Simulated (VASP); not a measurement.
Input of a VASP 6.6.1 run:

The input INCAR:

```
PREC = Accurate ; ENCUT = 600
EDIFF = 1E-7 ; ISMEAR = 0
SIGMA = 0.1 ; LREAL = F
LASPH = T ; NELM = 120
ALGO = Normal ; ISIF = 3
LWAVE = F ; LCHARG = F
GGA = PE ; IBRION = 2
NSW = 90 ; EDIFFG = -0.04
GGA_COMPAT = F ; NELMIN = 4
```

The input KPOINTS:

```
regular mesh
0
Gamma
  6 6 6
```

The input POSCAR:

```
Be3BH3
1.0
    3.4493590140      0.0000000000      0.0000000000
    0.0000000000      3.4493590140      0.0000000000
    0.0000000000      0.0000000000      3.4493590140
Be B H
3 1 3
Direct
    0.5000000000      0.0000000000      0.0000000000
    0.0000000000      0.5000000000      0.0000000000
    0.0000000000      0.0000000000      0.5000000000
    0.5000000000      0.5000000000      0.5000000000
    0.5000000000      0.5000000000      0.0000000000
    0.0000000000      0.5000000000      0.5000000000
    0.5000000000      0.0000000000      0.5000000000
```

Potentials or basis: VASP PAW PBE potentials, release 64 (Be, B, H).

Command:

```sh
$ cat potpaw_PBE.64/Be/POTCAR potpaw_PBE.64/B/POTCAR potpaw_PBE.64/H/POTCAR > POTCAR
$ mpirun -np 1 vasp_std > vasp.out
```

(1) Estimate the band gap on the k mesh.

Answers

(1) zero (bands 6 and 7 overlap by 2.32 eV).

Caveat: the relaxation stopped at its first step, so nothing moved.

Time and hardware: the PBE cell relaxation behind this (7 atoms in its input) took 14 s (wall time) on one MPI rank of Intel Xeon 8481C. The host was shared with other jobs.
